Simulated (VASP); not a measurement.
# TaSeO in VASP: notebook

TaSeO is run at these levels: PBE; tasks: single point.

All numbers are computed with VASP 6.6.1; they aren't measurements. Logs are shortened: lines on timing, memory, paths and dates and some standing lists are left out, and cuts for length are marked.

### Step 1. The cell of the first run

The cell holds a sheet with vacuum, 3 atoms: a = 5.550 Å, b = 5.550 Å, c = 14.000 Å, α = 90.00°, β = 90.00°, γ = 120.00°.

The cell was generated, and may not be a known phase.

### Step 2. Single point, PBE, collinear spin

The input, INCAR:

```
PREC     = Accurate       # precision mode
ENCUT    = 520            # plane-wave cutoff, eV
EDIFF    = 1E-6           # SCF threshold, eV
ISMEAR   = 0              # smearing method
SIGMA    = 0.1            # smearing width, eV
LREAL    = F              # projectors in reciprocal space
LASPH    = T              # aspherical terms in the spheres
NELM     = 200            # most SCF steps
ALGO     = Normal         # electronic algorithm
ISIF     = 2              # what is computed and relaxed
LWAVE    = F              # write WAVECAR
LCHARG   = F              # write CHGCAR
ISPIN    = 2              # spin polarisation
MAGMOM   = 1 0 0          # initial moments
LORBIT   = 11             # projections on sites
LMAXMIX  = 4              # l up to which the mixer works
LDIPOL   = T            
IDIPOL   = 3            
DIPOL    = 0.5 0.5 0.500
GGA      = PE             # functional
NBANDS   = 22             # bands
GGA_COMPAT= F            
NELMDL   = -8
```

The input, KPOINTS:

```
regular mesh
0
Gamma
  6 6 1
```

The input, POSCAR:

```
TaSeO
1.0
    5.5498120000      0.0000000000      0.0000000000
   -2.7749060000      4.8062780000      0.0000000000
    0.0000000000      0.0000000000     14.0000000000
Ta Se O
1 1 1
Direct
    0.0000000000      0.0000000000      0.5000000000
    0.6666666700      0.3333333300      0.5000000000
    0.3333333300      0.6666666700      0.5000000000
```

Potentials or basis: VASP PAW PBE potentials, release 64 (Ta_pv, Se, O).

Run with:

```console
cat potpaw_PBE.64/Ta_pv/POTCAR potpaw_PBE.64/Se/POTCAR potpaw_PBE.64/O/POTCAR > POTCAR
mpirun -np 1 vasp_std > vasp.out
```

OUTCAR:

```text
PREC = Accurate
   ENCUT = 520
   EDIFF = 1E-6
   ISMEAR = 0
   LREAL = F
   LASPH = T
   NELM = 200
   ISIF = 2
   ISPIN = 2
   LORBIT = 11
   GGA = PE
   NELMDL = -8

 ion  position               nearest neighbor table
   1  0.000  0.000  0.500-
   2  0.667  0.333  0.500-
   3  0.333  0.667  0.500-

  LATTYP: Found a hexagonal cell.
 ALAT       =     5.5498120000
 C/A-ratio  =     2.5226079730

  Lattice vectors:

 A1 = (   5.5498120000,   0.0000000000,   0.0000000000)
 A2 = (  -2.7749060000,   4.8062780000,   0.0000000000)
 A3 = (   0.0000000000,   0.0000000000,  14.0000000000)

Analysis of symmetry for initial positions (statically):
=====================================================================
 Subroutine PRICEL returns:
 Original cell was already a primitive cell.

 Routine SETGRP: Setting up the symmetry group for a
 hexagonal supercell.

 Subroutine GETGRP returns: Found 12 space group operations
 (whereof 12 operations were pure point group operations)
 out of a pool of 24 trial point group operations.

The static configuration has the point symmetry D_3h.

Analysis of symmetry for dynamics (positions and initial velocities):
=====================================================================
 Subroutine PRICEL returns:
 Original cell was already a primitive cell.

 Routine SETGRP: Setting up the symmetry group for a
 hexagonal supercell.

 Subroutine GETGRP returns: Found 12 space group operations
 (whereof 12 operations were pure point group operations)
 out of a pool of 24 trial point group operations.

The dynamic configuration has the point symmetry D_3h.

Analysis of structural, dynamic, and magnetic symmetry:
=====================================================================
 Subroutine PRICEL returns:
 Original cell was already a primitive cell.

 Routine SETGRP: Setting up the symmetry group for a
 hexagonal supercell.

 Subroutine GETGRP returns: Found 12 space group operations
 (whereof 12 operations were pure point group operations)
 out of a pool of 24 trial point group operations.

The overall configuration has the point symmetry D_3h.

 Subroutine INISYM returns: Found 12 space group operations
 (whereof 12 operations are pure point group operations),
 and found     1 'primitive' translations

----------------------------------------------------------------------------------------

                                     Primitive cell

  volume of cell :     373.4352

  direct lattice vectors                    reciprocal lattice vectors
     5.549812000  0.000000000  0.000000000     0.180186284  0.104030603  0.000000000
    -2.774906000  4.806278000  0.000000000     0.000000000  0.208061207  0.000000000
     0.000000000  0.000000000 14.000000000     0.000000000  0.000000000  0.071428571

  length of vectors
     5.549812000  5.549811846 14.000000000     0.208061201  0.208061207  0.071428571

  position of ions in fractional coordinates (direct lattice)
     0.000000000  0.000000000  0.500000000
     0.666666670  0.333333330  0.500000000
     0.333333330  0.666666670  0.500000000

  ion indices of the primitive-cell ions
   primitive index   ion index
                 1           1
                 2           2
                 3           3

----------------------------------------------------------------------------------------

 KPOINTS: regular mesh

Automatic generation of k-mesh.
 Grid dimensions read from file:
 generate k-points for:    6    6    1

 Generating k-lattice:

  Cartesian coordinates                     Fractional coordinates (reciprocal lattice)
     0.030031047  0.017338434  0.000000000     0.166666667 -0.000000000  0.000000000
     0.000000000  0.034676868  0.000000000     0.000000000  0.166666667  0.000000000
     0.000000000  0.000000000  0.071428571     0.000000000  0.000000000  1.000000000

  Length of vectors
     0.034676867  0.034676868  0.071428571

  Shift w.r.t. Gamma in fractional coordinates (k-lattice)
     0.000000000  0.000000000  0.000000000

 Subroutine IBZKPT returns following result:
 ===========================================

 Found      7 irreducible k-points:

 Following reciprocal coordinates:
            Coordinates               Weight
  0.000000  0.000000  0.000000      1.000000
  0.166667  0.000000  0.000000      6.000000
  0.333333  0.000000  0.000000      6.000000
  0.500000  0.000000  0.000000      3.000000
  0.166667  0.166667  0.000000      6.000000
  0.333333  0.166667  0.000000     12.000000
  0.333333  0.333333  0.000000      2.000000
   k-points           NKPTS =      7   k-points in BZ     NKDIM =      7   number of bands    NBANDS=     22
   number of dos      NEDOS =    301   number of ions     NIONS =      3
   total plane-waves  NPLWV = 190512
   dimension x,y,z NGX =    42 NGY =   42 NGZ =  108
   dimension x,y,z NGXF=    84 NGYF=   84 NGZF=  216
   ions per type =               1   1   1
   NGX,Y,Z   is equivalent  to a cutoff of  12.58, 12.58, 12.82 a.u.
   NGXF,Y,Z  is equivalent  to a cutoff of  25.16, 25.16, 25.65 a.u.
 SYSTEM =  unknown system
   PREC   = accura    normal or accurate (medium, high low for compatibility)
   ISTART =      0    job   : 0-new  1-cont  2-samecut
   ICHARG =      2    charge: 1-file 2-atom 10-const
   ISPIN  =      2    spin polarized calculation?
   LNONCOLLINEAR =      F non collinear calculations
   LSORBIT =      F    spin-orbit coupling
   LASPH  =      T    aspherical Exc in radial PAW
   ENCUT  =  520.0 eV  38.22 Ry    6.18 a.u.  10.32 10.32 26.03*2*pi/ulx,y,z
   NELM   =    200;   NELMIN=  2; NELMDL= -8     # of ELM steps
   EDIFF  = 0.1E-05   stopping-criterion for ELM
   LREAL  =      F    real-space projection
   EDIFFG = 0.1E-04   stopping-criterion for IOM
   NSW    =      0    number of steps for IOM
   IBRION =     -1    ionic relax: 0-MD 1-quasi-New 2-CG
   NFREE  =      0    steps in history (QN), initial steepest desc. (CG)
   ISIF   =      2    stress and relaxation
   ISYM   =      2    0-nonsym 1-usesym 2-fastsym
   POTIM  = 0.5000    time-step for ionic-motion
   TEBEG  =    0.0;   TEEND  =   0.0 temperature during run
   PSTRESS=    0.0 pullay stress
   NELECT =      23.0000    total number of electrons
   NUPDOWN=      -1.0000    fix difference up-down
   EMIN   =  10.00;   EMAX   =-10.00  energy-range for DOS
   EFERMI =   0.00;   METHOD = LEGACY
   ISMEAR =     0;   SIGMA  =   0.10  broadening in eV -4-tet -1-fermi 0-gaus
   EFERMI_NEDOS =   21; number of points for ismear=-14 and -15
   IALGO  =     38    algorithm
   IMIX   =      4    mixing-type and parameters
     AMIX     =   0.40;   BMIX     =  1.00
     AMIX_MAG =   1.60;   BMIX_MAG =  1.00
  volume/ion in A,a.u.               =     124.48       840.02
  Fermi-wavevector in a.u.,A,eV,Ry     =   0.646516  1.221737  5.686997  0.417982
  Thomas-Fermi vector in A             =   1.714523
   LORBIT       =     11    0 simple, 1 ext, 2 COOP (PROOUT), +10 PAW based schemes
   GGA     = PE    functional components
   LHFCALC =     F    Hartree Fock is set to
   AEXX    =    0.0000 exact exchange contribution
   IVDW    =     0    specifies the selected vdW correction
   LEPSILON=     F    determine dielectric tensor
   LRPA    =     F    only Hartree local field effects (RPA)
 spin polarized calculation
 Gauss-broadening in eV      SIGMA  =   0.10
  energy-cutoff  :      520.00
  volume of cell :      373.44
 maximum number of plane-waves:     10060
 NGX is ok and might be reduce to    42

 number of electron      22.9999999 magnetization       1.8551641

 dipolmoment           0.000000      0.000000      0.000000 electrons x Angstroem

 Free energy of the ion-electron system (eV)
  ---------------------------------------------------
  ext. energy  EPLUGINS =         0.00000000
  ---------------------------------------------------
  free energy    TOTEN  =       -13.76915893 eV

  energy without entropy =      -13.73137882  energy(sigma->0) =      -13.75026887

 E-fermi :  -4.2378     XC(G=0):  -2.7474

 val. band max:       -4.2507056990   @ k =   0.3333   0.0000   0.0000
 cond. band min:      -4.2253944303   @ k =   0.1667   0.1667   0.0000
 fundamental gap:      0.0253112687
 Fermi energy:        -4.2378207185

 spin component 1

 k-point     1 :       0.0000    0.0000    0.0000
  band No.  band energies     occupation
      1     -40.6257      1.00000
      2     -40.5622      1.00000
      3     -40.5622      1.00000
      4     -19.4622      1.00000
      5     -15.5451      1.00000
      6      -6.5369      1.00000
[... 14 lines left out ...]
     21       2.3206      0.00000
     22       2.3517      0.00000

 k-point     2 :       0.1667    0.0000    0.0000
  band No.  band energies     occupation
      1     -40.6257      1.00000
      2     -40.5623      1.00000
      3     -40.5623      1.00000
      4     -19.4571      1.00000
      5     -15.5462      1.00000
      6      -6.4792      1.00000
[... 14 lines left out ...]
     21       2.3048      0.00000
     22       2.5154      0.00000
[... 83 lines left out ...]
      6      -7.1731      1.00000
[... 14 lines left out ...]
     21       2.6661      0.00000
     22       2.7729      0.00000

 k-point     7 :       0.3333    0.3333    0.0000
  band No.  band energies     occupation
      1     -40.6257      1.00000
      2     -40.5625      1.00000
      3     -40.5624      1.00000
      4     -19.4399      1.00000
      5     -15.5430      1.00000
      6      -7.3736      1.00000
[... 14 lines left out ...]
     21       2.8671      0.00000
     22       2.9517      0.00000
 Fermi energy:        -4.2378207185

 spin component 2

 k-point     1 :       0.0000    0.0000    0.0000
  band No.  band energies     occupation
      1     -39.7636      1.00000
      2     -39.7636      1.00000
      3     -39.3642      1.00000
      4     -19.4169      1.00000
      5     -15.8155      1.00000
      6      -6.5083      1.00000
[... 14 lines left out ...]
     21       2.7685      0.00000
     22       2.8294      0.00000

 k-point     2 :       0.1667    0.0000    0.0000
  band No.  band energies     occupation
      1     -39.7637      1.00000
      2     -39.7637      1.00000
      3     -39.3642      1.00000
      4     -19.4114      1.00000
      5     -15.8185      1.00000
      6      -6.4683      1.00000
[... 14 lines left out ...]
     21       2.7851      0.00000
     22       2.8776      0.00000
[... 98 lines left out ...]
     21       2.8508      0.00000
     22       3.0618      0.00000

 k-point     7 :       0.3333    0.3333    0.0000
  band No.  band energies     occupation
      1     -39.7639      1.00000
      2     -39.7638      1.00000
      3     -39.3642      1.00000
      4     -19.3929      1.00000
      5     -15.8232      1.00000
      6      -7.2521      1.00000
[... 14 lines left out ...]
     21       3.0574      0.00000
     22       3.2810      0.00000

------------------------ aborting loop because EDIFF is reached ----------------------------------------

 vacuum level on the upper side and lower side of the slab       (xc-potential included)        -0.145        -0.145

  FORCE on cell =-STRESS in cart. coord.  units (eV):
  Direction    XX          YY          ZZ          XY          YZ          ZX
  --------------------------------------------------------------------------------------
  -------------------------------------------------------------------------------------
  Total      -15.5448594    -15.5448583     -0.0304924      0.0000000      0.0000000     -0.0000000
  in kB      -66.6932969    -66.6932919     -0.1308240      0.0000000      0.0000000     -0.0000000
  external PRESSURE =     -44.5058043 kB  Pullay stress =       0.0000000 kB

 VOLUME and BASIS-vectors are now :
 -----------------------------------------------------------------------------
  energy-cutoff  :      520.00
  volume of cell :      373.44
      direct lattice vectors                 reciprocal lattice vectors
     5.549812000  0.000000000  0.000000000     0.180186284  0.104030603  0.000000000
    -2.774906000  4.806278000  0.000000000     0.000000000  0.208061207  0.000000000
     0.000000000  0.000000000 14.000000000     0.000000000  0.000000000  0.071428571

 POSITION                                       TOTAL-FORCE (eV/Angst)
 -----------------------------------------------------------------------------------
      0.00000      0.00000      7.00000        -0.000000      0.000000      0.000000
      2.77491      1.60209      7.00000        -0.000000      0.000000      0.000000
     -0.00000      3.20419      7.00000         0.000000     -0.000000      0.000000
 -----------------------------------------------------------------------------------
    total drift:                                0.000025     -0.000014      0.000000

  FREE ENERGIE OF THE ION-ELECTRON SYSTEM (eV)
  ---------------------------------------------------
  free  energy   TOTEN  =       -13.7691589252 eV

  energy  without entropy=      -13.7313788153  energy(sigma->0) =      -13.75026887

 vacuum level on the upper side and lower side of the slab         1.198         1.198

 total charge

# of ion       s       p       d       tot
------------------------------------------
    1        0.280   5.963   1.990   8.233
    2        1.482   2.109   0.011   3.602
    3        1.601   3.071   0.000   4.672
--------------------------------------------------
tot          3.363  11.143   2.001  16.507

 magnetization (x)

# of ion       s       p       d       tot
------------------------------------------
    1        0.109   0.004   1.349   1.462
    2       -0.004  -0.217   0.001  -0.219
    3        0.001   0.021   0.000   0.022
--------------------------------------------------
tot          0.106  -0.191   1.350   1.266
```

Wall time 9.9 min (1 thread of Intel Xeon 8259CL, shared host); peak memory 0.69 GiB.

What came out:

```yaml
Free_energy: -13.7692 eV
Net_moment: 1.86 μB per cell
Site_moments: Ta +1.46; Se -0.22; O +0.02 μB
Valence_electrons_inside_the_program's_atomic_spheres: Ta 8.23; Se 3.60; O 4.67
```

Levels at points of the mesh, in eV from the Fermi level:
Spin up:
| k point | band 11 | band 12 | band 13 | band 14 | band 15 | band 16 |
| --- | --- | --- | --- | --- | --- | --- |
| (0.00, 0.00, 0.00) | -0.27 | -0.22 | -0.02 | -0.02 | 0.38 | 1.80 |
| (0.50, 0.00, 0.00) | -0.60 | -0.25 | -0.06 | 0.29 | 0.64 | 1.74 |
Spin down:
```tsv
k point	band 7	band 8	band 9	band 10	band 11	band 12	band 13	band 14
(0.00, 0.00, 0.00)	-2.27	-1.14	-0.48	-0.48	0.16	0.77	1.39	1.39
(0.50, 0.00, 0.00)	-2.09	-1.06	-0.61	-0.51	-0.09	1.14	1.35	1.63
```

Caveat: spin-orbit coupling is left out, which moves the levels of the heavy elements.

[end of part 1 of 2]
